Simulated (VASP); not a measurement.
Os: single point with PBEsol

The system is Os.

```
CELL_PARAMETERS angstrom
-1.53089 1.53089 1.53089
1.53089 -1.53089 1.53089
1.53089 1.53089 -1.53089
ATOMIC_POSITIONS crystal
Os 0.00000 0.00000 0.00000
```

This isn't the form of Os at room conditions, which is hcp.

| Quantity | Value |
| --- | --- |
| Program | VASP 6.6.1 |
| Task | single point |
| Functional | PBEsol |
| Potentials or basis | VASP PAW PBE potentials, release 64 (Os) |
| Cutoff | 600 eV |
| k mesh | 20 × 20 × 20 |
| Occupations | gaussian, width 0.1 eV |
| Spin | no spin polarisation |

| Quantity | Value |
| --- | --- |
| Pressure | 0.8 GPa |
| Band gap on the k mesh | zero (bands 4 and 5 overlap by 4.68 eV) |

Levels at points of the mesh, in eV from the Fermi level:
```
           k point  band 1  band 2  band 3  band 4  band 5  band 6  band 7  band 8  band 9
(0.00, 0.00, 0.00)  -11.02   -3.37   -3.37   -3.37   -0.06   -0.06   16.26   16.26   16.26
(0.50, 0.00, 0.00)   -7.82   -5.46   -0.22   -0.19    0.60    3.34    9.11   12.49   17.17
(0.50, 0.50, 0.50)   -7.42   -7.42    2.49    2.49    2.49    7.93    7.93    7.93   15.50
```

Wall time 32 s on 1 thread of Intel Xeon 8481C, on a shared host, peak memory 0.17 GiB.

Caveat: the PAW data sets were made with another functional, which shifts forces and pressure a little; spin-orbit coupling is left out, which moves the levels of the heavy elements.
